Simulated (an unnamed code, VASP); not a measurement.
# MgPb2N2 in VASP and in the unnamed code

```
Mg Pb N
1.0
     3.39174    0.00000    0.00000
    -1.69587    2.93734    0.02203
     0.00000    0.06926    9.23496
Mg Pb N
1 2 2
Direct
  0.00000 0.00000 0.00000
  0.66667 0.33333 0.28655
  0.33333 0.66667 0.71345
  0.66667 0.33333 0.86182
  0.33333 0.66667 0.13818
```

Change from the starting cell: strain +0.0150 x Voigt [0, 0, 0, 1, 0, 0], atoms carried along.

Alike in both runs: task single point; functional LDA; k mesh 9 × 9 × 4; occupations gaussian, width 0.05 eV; no spin polarisation.

```csv
,VASP,unnamed code
version,VASP 6.6.1,unnamed code
potentials or method,"VASP PAW LDA potentials, release 64 (Mg, Pb_d, N), cutoff 520 eV","scalar-relativistic, plane waves, PAW"
valence electrons in the cell,40,48
```

The unnamed code gave:

| Property | Result |
| --- | --- |
| gap on the k mesh at the Fermi level (eV) | 0.61 |
| least direct gap on the mesh (eV) | 0.61 |
| pressure (GPa) | -6.1 |
| traceless stress, the component that is largest in VASP (GPa) | 0.76 |
| rms of the force components (eV/Å) | 0.231 |

**Question.** Which values does VASP return?

**Answer.** gap on the k mesh at the Fermi level (eV): 0.61; least direct gap on the mesh (eV): 0.61; pressure (GPa): -6.3; traceless stress, the component that is largest in VASP (GPa): 0.81; rms of the force components (eV/Å): 0.218.

LDA's correlation is that of Perdew and Zunger in VASP and of Perdew and Wang (1992) in the unnamed code. Atom by atom the forces differ by 0.021 eV/Å (rms over components). VASP's potentials hold 40 valence electrons a cell and the unnamed code's 48, so a difference there can come from the potentials and not from the codes.

Spin-orbit coupling is off throughout.
